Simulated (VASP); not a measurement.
Wanted: the native input for a VASP 6.6.1 run.

```
Task                   : single point
Functional             : PBE
Potentials or basis    : VASP PAW PBE potentials, release 64 (Co)
Cutoff                 : 520 eV
k mesh                 : 20 × 20 × 12
Occupations            : gaussian, width 0.05 eV
Spin                   : no spin polarisation
Dipole correction      : no
Further INCAR settings : ALGO = Normal; EDIFF = 1e-07; NBANDS = 16
```

The structure of Co lies in POSCAR:

```
Co
1.0
    2.4539732366      0.0000000000      0.0000000000
   -1.2269866183      2.1252031631      0.0000000000
    0.0000000000      0.0000000000      3.9588634762
Co
2
Direct
    0.3333333333      0.6666666667      0.2500000000
    0.6666666667      0.3333333333      0.7500000000
```

One way to write it, as run:

INCAR

```
SYSTEM = Co
PREC = Accurate
ENCUT = 520
EDIFF = 1E-7
ISMEAR = 0
SIGMA = 0.05
LREAL = .False.
LASPH = .True.
NELM = 100
ALGO = Normal
ISIF = 2
LWAVE = .False.
LCHARG = .False.
GGA = PE
NBANDS = 16
```

KPOINTS

```
regular mesh
0
Gamma
  20 20 12
  0 0 0
```

Potentials or basis: VASP PAW PBE potentials, release 64 (Co).

Run with:

```bash
$ cat potpaw_PBE.64/Co/POTCAR > POTCAR
$ mpirun -np 1 vasp_std > vasp.out
```

It gave:

The pressure is -0.8 GPa and the band gap on the k mesh is zero (bands 9 and 10 overlap by 1.54 eV).

Caveat: the run has no spin polarisation.

It took 3 min on 1 thread of Intel Xeon 8259CL, with other jobs on the host, peak memory 0.2 GiB.
